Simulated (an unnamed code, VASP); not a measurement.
## Two plane-wave programs on Ag3SnSe

```
CELL_PARAMETERS angstrom
4.05163 0.00000 0.00000
0.00000 4.05163 0.00000
0.00000 0.00000 6.99720
ATOMIC_POSITIONS crystal
Ag 0.00000 0.50000 0.93935
Ag 0.50000 0.00000 0.93935
Ag 0.00000 0.00000 0.62249
Sn 0.00000 0.00000 0.22959
Se 0.50000 0.50000 0.62923
```

Change from the starting cell: species swapped into the BaTiO3 type (P4mm, No. 99).

Alike in both runs: functional PBE; k mesh 10 × 10 × 6; occupations gaussian, width 0.1 eV; no spin polarisation.

The unnamed code relaxed the structure, and its values are those at the end. VASP's run is a single point on that final structure, the one shown.

|  | VASP | unnamed code |
| --- | --- | --- |
| version | VASP 6.6.1 | unnamed code |
| potentials or method | VASP PAW PBE potentials, release 64 (Ag, Sn_d, Se) | scalar-relativistic, plane waves, PAW |
| plane-wave cutoff (eV) | 520 | 420 |
| valence electrons in the cell | 53 | 87 |

```tsv
	VASP	unnamed code	unnamed code less VASP
gap on the k mesh at the Fermi level (eV)	none	none	-
pressure (GPa)	0.0	0.0	+0.05
```

A gap of «none» marks a metal or a gap that the smearing closes. The functional is the same, so the differences come from potentials, cutoffs and numerics. VASP's potentials hold 53 valence electrons a cell and the unnamed code's 87, so a difference there can come from the potentials and not from the codes.

Cost of the runs:

- unnamed code: 95 s of wall time on 1 thread of an Intel Xeon 6975P-C (Granite Rapids), started by `dft run input.yaml --threads 1 --pin off --max-ram 2560MiB --backend cpu --events-out ev --progress --plain --runs-dir out`.

Each time is that of a single run on a shared host, so it is rough. The unnamed code's time covers its whole relaxation, of 5 steps. The unnamed code was a development build. These times show the scale of the cost.
